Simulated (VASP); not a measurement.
Wanted: the native input for a VASP 6.6.1 run.

| Quantity | Value |
| --- | --- |
| Task | single point |
| Functional | PBE |
| Potentials or basis | VASP PAW PBE potentials, release 64 (Ni) |
| Cutoff | 520 eV |
| k mesh | 13 × 13 × 13 |
| Occupations | fermi-dirac, width 0.05 eV |
| Spin | non-collinear spin, typed start, spin-orbit coupling |
| Starting moments | [[0.0, 0.0, 0.6]] μB |
| Dipole correction | no |
| Further INCAR settings | ALGO = Normal; EDIFF = 1e-07; NBANDS = 21 |

The structure of Ni lies in POSCAR:

```
Ni
1.0
   -1.3568446506      1.3568446506      1.4390640888
    1.3568446506     -1.3568446506      1.4390640888
    1.3568446506      1.3568446506     -1.4390640888
Ni
1
Direct
    0.0000000000      0.0000000000      0.0000000000
```

This cell differs from its parent crystal: stretched by +4 % along [0.0, 0.0, 1.0] at fixed volume.

The input as run:

INCAR

```
ALGO = Normal ; EDIFF = 1E-7
ENCUT = 520 ; GGA = PE
GGA_COMPAT = F ; ISIF = 2
ISMEAR = -1 ; LASPH = T
LCHARG = F ; LMAXMIX = 4
LNONCOLLINEAR = T ; LORBIT = 11
LORBMOM = T ; LREAL = F
LSORBIT = T ; LWAVE = F
MAGMOM = 0 0 0.6 ; NBANDS = 21
NELM = 150 ; PREC = Accurate
SIGMA = 0.05
```

KPOINTS

```
k-points
0
Gamma
  13 13 13
```

Potentials or basis: VASP PAW PBE potentials, release 64 (Ni).

Run with:

```bash
$ cat potpaw_PBE.64/Ni/POTCAR > POTCAR
$ mpirun -np 1 vasp_ncl > vasp.out
```

Results of the run:

```
Pressure                                              : 7.5 GPa
Net moment                                            : 0.57 μB per cell
Valence electrons inside the program's atomic spheres : Ni 9.36
```

Caveat: the stress differs along the axes, from 6 to 11 GPa.

It took 7.1 min on 1 thread of Oxide Virtual Turin-like Processor, on a shared host, peak memory 0.19 GiB.
